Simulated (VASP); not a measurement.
# Ti: single point with PBE

Ti, a slab with vacuum:

```
Ti
1.0
     5.87692    0.00000    0.00000
    -2.93846    5.08956    0.00000
     0.00000    0.00000   27.45095
Ti
16
Direct
  0.33333 0.16667 0.29143
  0.33333 0.66667 0.29143
  0.83333 0.16667 0.29143
  0.83333 0.66667 0.29143
  0.16667 0.33333 0.37614
  0.16667 0.83333 0.37614
  0.66667 0.33333 0.37614
  0.66667 0.83333 0.37614
  0.33330 0.16722 0.46410
  0.33309 0.66618 0.46416
  0.83392 0.16722 0.46410
  0.83323 0.66645 0.46389
  0.16652 0.33304 0.54361
  0.16621 0.83363 0.54301
  0.66676 0.33352 0.54311
  0.66742 0.83363 0.54301
```

```yaml
Program: VASP 6.6.1
Task: single point
Functional: PBE
Potentials_or_basis: VASP PAW PBE potentials, release 64 (Ti_sv)
Cutoff: 400 eV
k_mesh: 4 × 4 × 1
Occupations: gaussian, width 0.1 eV
Spin: no spin polarisation
Dipole_correction: yes
Further_INCAR_settings: ALGO = Normal; EDIFF = 1e-06; NBANDS = 110; NELMDL = -8
```

| Property | Result |
| --- | --- |
| Largest force | 0.618 eV/Å |
| Band gap on the k mesh | zero (bands 96 and 97 overlap by 0.64 eV) |

Forces on the atoms (eV/Å):
```
Ti   0.001  0.000  0.616
Ti   0.000  0.001  0.618
Ti  -0.001  0.000  0.616
Ti   0.000  0.000  0.615
Ti   0.000  0.002 -0.597
Ti   0.003  0.000 -0.607
Ti   0.000 -0.003 -0.611
Ti  -0.003  0.000 -0.607
Ti   0.001 -0.004 -0.007
Ti   0.000  0.005 -0.010
Ti  -0.001 -0.004 -0.007
Ti   0.000  0.003 -0.008
Ti   0.000  0.007 -0.042
Ti   0.004 -0.008  0.016
Ti   0.000  0.007  0.000
Ti  -0.004 -0.008  0.016
```

Levels at points of the mesh, in eV from the Fermi level:
| k point | band 96 | band 97 | band 98 | band 99 | band 100 | band 101 |
| --- | --- | --- | --- | --- | --- | --- |
| (0.00, 0.00, 0.00) | 0.49 | 0.49 | 0.49 | 0.50 | 0.65 | 0.65 |
| (0.50, 0.00, 0.00) | -0.29 | -0.14 | -0.14 | 0.01 | 0.02 | 0.17 |
| (0.00, 0.50, 0.00) | -0.28 | -0.14 | -0.13 | 0.01 | 0.01 | 0.17 |

Run time: 46 min on 1 thread of Oxide Virtual Turin-like Processor, with other jobs on the host, peak memory 0.73 GiB.
